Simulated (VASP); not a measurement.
Input of a VASP 6.6.1 run:

File INCAR:

```
PREC = Accurate
ENCUT = 500
EDIFF = 1E-7
ISMEAR = 1
SIGMA = 0.1
LREAL = F
LASPH = T
NELM = 120
ALGO = Normal
ISIF = 3
LWAVE = F
LCHARG = F
GGA = PS
IBRION = 2
NSW = 80
EDIFFG = -0.01
GGA_COMPAT = F
NELMIN = 4
```

File KPOINTS:

```
regular mesh
0
Gamma
  20 20 20
```

File POSCAR:

```
W
1.0
   -1.5823450000      1.5823450000      1.5823450000
    1.5823450000     -1.5823450000      1.5823450000
    1.5823450000      1.5823450000     -1.5823450000
W
1
Direct
    0.0000000000      0.0000000000      0.0000000000
```

Potentials or basis: VASP PAW PBE potentials, release 64 (W_sv).

Command:

```sh
$ cat potpaw_PBE.64/W_sv/POTCAR > POTCAR
$ mpirun -np 1 vasp_std > vasp.out
```

(1) What does it give for the band gap on the k mesh?

(2) Estimate the relaxed cell.

Answers

(1) zero (bands 7 and 8 overlap by 6.48 eV).

(2) a = 2.733 Å, b = 2.733 Å, c = 2.733 Å, α = 109.47°, β = 109.47°, γ = 109.47°.

Caveat: spin-orbit coupling is left out, which moves the levels of the heavy elements.

Time and hardware: the PBEsol cell relaxation behind this needed 66 s on one MPI rank of Intel Xeon 8481C. The host was shared with other jobs.
